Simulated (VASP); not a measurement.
# HfB2 (R-3m) in VASP: relaxation of cell and atoms with PBE

Aim: the relaxation of cell and atoms of HfB2 with PBE.

Program: VASP 6.6.1. These are calculated values, not measurements. Logs are shortened: lines on timing, memory, paths and dates and some standing lists are left out, and cuts for length are marked.

## (1) The cell of the first run

The structure is trigonal, space group R-3m (No. 166). Conventional cell: a = 3.132 Å, b = 3.132 Å, c = 12.443 Å, α = 90.00°, β = 90.00°, γ = 120.00°. Hf (site symmetry -3m) has 8 B at 2.35 to 2.55 Å and 6 Hf at 3.13 Å within 3.2 Å. Within 2.6 Å of B (site symmetry 3m) lie 3 B at 1.89 Å and 4 Hf at 2.35 to 2.55 Å.

## (2) Relaxation of cell and atoms, PBE

The input, INCAR:

```
SYSTEM = HfB2
ALGO     = Normal         ! electronic algorithm
EDIFF    = 1E-7           ! SCF threshold, eV
EDIFFG   = -0.01          ! ionic threshold
ENCUT    = 500            ! plane-wave cutoff, eV
GGA      = PE             ! functional
GGA_COMPAT= .False.      
IBRION   = 2              ! ionic algorithm
ISIF     = 3              ! what is computed and relaxed
ISMEAR   = 0              ! smearing method
LASPH    = .True.         ! aspherical terms in the spheres
LCHARG   = .False.        ! write CHGCAR
LREAL    = .False.        ! projectors in reciprocal space
LWAVE    = .False.        ! write WAVECAR
NELM     = 120            ! most SCF steps
NELMIN   = 4            
NSW      = 100            ! ionic steps
PREC     = Accurate       ! precision mode
SIGMA    = 0.1            ! smearing width, eV
```

The input, KPOINTS:

```
k-points
0
Gamma
  18 18 18
  0 0 0
```

The input, POSCAR:

```
HfB2
1.0
    1.5658622114      0.9040509692      4.1476659127
   -1.5658622114      0.9040509692      4.1476659127
    0.0000000000     -1.8081019385      4.1476659127
Hf B
1 2
Direct
    0.0000000000      0.0000000000      0.0000000000
    0.8110118062      0.8110118062      0.8110118062
    0.1889881938      0.1889881938      0.1889881938
```

Potentials or basis: VASP PAW PBE potentials, release 64 (Hf_pv, B).

Started as:

```bash
$ cat potpaw_PBE.64/Hf_pv/POTCAR potpaw_PBE.64/B/POTCAR > POTCAR
$ mpirun -np 1 vasp_std > vasp.out
```

OUTCAR:

```text
SYSTEM = HfB2
   EDIFF = 1E-7
   EDIFFG = -0.01
   ENCUT = 500
   GGA = PE
   IBRION = 2
   ISIF = 3
   ISMEAR = 0
   LASPH = .True.
   LREAL = .False.
   NELM = 120
   NELMIN = 4
   NSW = 100
   PREC = Accurate

 ion  position               nearest neighbor table
   1  0.000  0.000  0.000-   2 2.35   3 2.35   2 2.55   3 2.55   2 2.55   2 2.55   3 2.55   3 2.55

   2  0.811  0.811  0.811-   3 1.89   3 1.89   3 1.89   1 2.35   1 2.55   1 2.55   1 2.55
   3  0.189  0.189  0.189-   2 1.89   2 1.89   2 1.89   1 2.35   1 2.55   1 2.55   1 2.55

  LATTYP: Found a trigonal (rhomboedric) cell.
 ALAT       =     4.5246397805
 COS(alpha) =     0.7604649538

  Lattice vectors:

 A1 = (   1.5658622114,   0.9040509692,   4.1476659127)
 A2 = (  -1.5658622114,   0.9040509692,   4.1476659127)
 A3 = (   0.0000000000,  -1.8081019385,   4.1476659127)

Analysis of symmetry for initial positions (statically):
=====================================================================
 Subroutine PRICEL returns:
 Original cell was already a primitive cell.

 Routine SETGRP: Setting up the symmetry group for a
 trigonal (rhombohedral) supercell.

 Subroutine GETGRP returns: Found 12 space group operations
 (whereof 12 operations were pure point group operations)
 out of a pool of 12 trial point group operations.

The static configuration has the point symmetry D_3d.

Analysis of symmetry for dynamics (positions and initial velocities):
=====================================================================
 Subroutine PRICEL returns:
 Original cell was already a primitive cell.

 Routine SETGRP: Setting up the symmetry group for a
 trigonal (rhombohedral) supercell.

 Subroutine GETGRP returns: Found 12 space group operations
 (whereof 12 operations were pure point group operations)
 out of a pool of 12 trial point group operations.

The dynamic configuration has the point symmetry D_3d.

 Subroutine INISYM returns: Found 12 space group operations
 (whereof 12 operations are pure point group operations),
 and found     1 'primitive' translations

----------------------------------------------------------------------------------------

                                     Primitive cell

  volume of cell :      35.2291

  direct lattice vectors                    reciprocal lattice vectors
     1.565862211  0.904050969  4.147665913     0.319312898  0.184355387  0.080366486
[... 157 lines left out ...]
     0.000000000 -1.808101938  4.147665913     0.000000000 -0.368710775  0.080366486

 POSITION                                       TOTAL-FORCE (eV/Angst)
 -----------------------------------------------------------------------------------
      0.00000      0.00000      0.00000         0.000000      0.000000      0.000000
      0.00000     -0.00000     10.09142         0.000000      0.000000     -0.009341
      0.00000     -0.00000      2.35158         0.000000     -0.000000      0.009341
 -----------------------------------------------------------------------------------
    total drift:                               -0.000000     -0.000000     -0.000000

  FREE ENERGIE OF THE ION-ELECTRON SYSTEM (eV)
  ---------------------------------------------------
  free  energy   TOTEN  =       -23.8499720036 eV

  energy  without entropy=      -23.8423885643  energy(sigma->0) =      -23.84618028

--------------------------------------- Ionic step        2  -------------------------------------------

 number of electron      16.0000000 magnetization

 Free energy of the ion-electron system (eV)
  ---------------------------------------------------
  ext. energy  EPLUGINS =         0.00000000
  ---------------------------------------------------
  free energy    TOTEN  =       -23.85000288 eV

  energy without entropy =      -23.84237668  energy(sigma->0) =      -23.84618978

 E-fermi :   4.9348     XC(G=0): -11.7056

 val. band max:        4.9319251141   @ k =  -0.4444   0.5000   0.2778
 cond. band min:       4.9356073971   @ k =   0.5000   0.3889  -0.0000
 fundamental gap:      0.0036822830
 Fermi energy:         4.9348290631

 k-point     1 :       0.0000    0.0000    0.0000
  band No.  band energies     occupation
      1     -24.7844      2.00000
      2     -24.5092      2.00000
      3     -24.5092      2.00000
      4      -6.3547      2.00000
      5       1.3430      2.00000
      6       2.7978      2.00000
      7       4.8221      1.88900
      8       4.8221      1.88900
      9       7.6607      0.00000
     10       7.6607      0.00000
     11      12.0747      0.00000
     12      12.0747      0.00000
[... 331 lines left out ...]
 k-point    24 :      -0.2222    0.0556    0.0000
  band No.  band energies     occupation
      1     -24.8835      2.00000
      2     -24.7256      2.00000
      3     -24.6022      2.00000
      4      -5.1691      2.00000
      5       1.4542      2.00000
      6       2.7988      2.00000
      7       3.4927      2.00000
      8       3.8365      2.00000
      9       5.8490      0.00000
     10       8.7470      0.00000
     11      10.6929      0.00000
     12      11.7304      0.00000

 [... further k-points ...]

------------------------ aborting loop because EDIFF is reached ----------------------------------------

  FORCE on cell =-STRESS in cart. coord.  units (eV):
  Direction    XX          YY          ZZ          XY          YZ          ZX
  --------------------------------------------------------------------------------------
  -------------------------------------------------------------------------------------
  Total        0.0043527      0.0043527      0.0018207     -0.0000000     -0.0000000      0.0000000
  in kB        0.1981326      0.1981326      0.0828776     -0.0000000     -0.0000000      0.0000000
  external PRESSURE =       0.1597143 kB  Pullay stress =       0.0000000 kB

 VOLUME and BASIS-vectors are now :
 -----------------------------------------------------------------------------
  energy-cutoff  :      500.00
  volume of cell :       35.20
      direct lattice vectors                 reciprocal lattice vectors
     1.564818740  0.903448521  4.149535624     0.319525826  0.184478322  0.080330274
    -1.564818740  0.903448521  4.149535624    -0.319525826  0.184478322  0.080330274
     0.000000000 -1.806897041  4.149535624     0.000000000 -0.368956643  0.080330274

 POSITION                                       TOTAL-FORCE (eV/Angst)
 -----------------------------------------------------------------------------------
      0.00000     -0.00000      0.00000        -0.000000     -0.000000      0.000000
      0.00000     -0.00000     10.09552         0.000000     -0.000000      0.005526
      0.00000     -0.00000      2.35309        -0.000000      0.000000     -0.005526
 -----------------------------------------------------------------------------------
    total drift:                               -0.000000     -0.000000     -0.000000

  FREE ENERGIE OF THE ION-ELECTRON SYSTEM (eV)
  ---------------------------------------------------
  free  energy   TOTEN  =       -23.8500028788 eV

  energy  without entropy=      -23.8423766826  energy(sigma->0) =      -23.84618978

 reached required accuracy - stopping structural energy minimisation
```

Wall time 17 min (1 thread of Oxide Virtual Turin-like, shared host); peak memory 0.37 GiB.

Results:

* Free energy: -23.8500 eV
* Relaxed volume: 11.73 Å³/atom
* Relaxed cell: a = 4.526 Å, b = 4.526 Å, c = 4.526 Å, α = 40.46°, β = 40.46°, γ = 40.46°
* Space group after relaxing (to 0.1 Å): R-3m (No. 166)
* Energy gained by relaxing: 0.0 meV/atom
* Ionic steps: 2
* Pressure after relaxing: 0.0 GPa
* Largest force after relaxing: 0.006 eV/Å
* Band gap on the k mesh: zero (bands 8 and 9 overlap by 2.01 eV)

Forces on the atoms (eV/Å):
```
Hf   0.000  0.000  0.000
B    0.000  0.000  0.006
B    0.000  0.000 -0.006
```

Final structure:
```
CELL_PARAMETERS angstrom
1.56482 0.90345 4.14954
-1.56482 0.90345 4.14954
0.00000 -1.80690 4.14954
ATOMIC_POSITIONS crystal
Hf 0.00000 0.00000 0.00000
B 0.81098 0.81098 0.81098
B 0.18902 0.18902 0.18902
```

Levels at points of the mesh, in eV from the Fermi level:
```
           k point  band 5  band 6  band 7  band 8  band 9  band 10  band 11  band 12
(0.00, 0.00, 0.00)   -3.59   -2.14   -0.11   -0.11    2.73     2.73     7.14     7.14
(0.50, 0.00, 0.00)   -5.80   -2.24   -1.89   -1.29   -0.31     5.51     7.01     7.46
(0.50, 0.50, 0.00)   -6.53   -3.91   -0.70   -0.62    0.26     3.26     6.19     7.08
(0.50, 0.50, 0.50)   -6.80   -0.59    1.55    1.55    1.58     1.58     4.59     4.60
```

Caveat: spin-orbit coupling is left out, which moves the levels of the heavy elements.
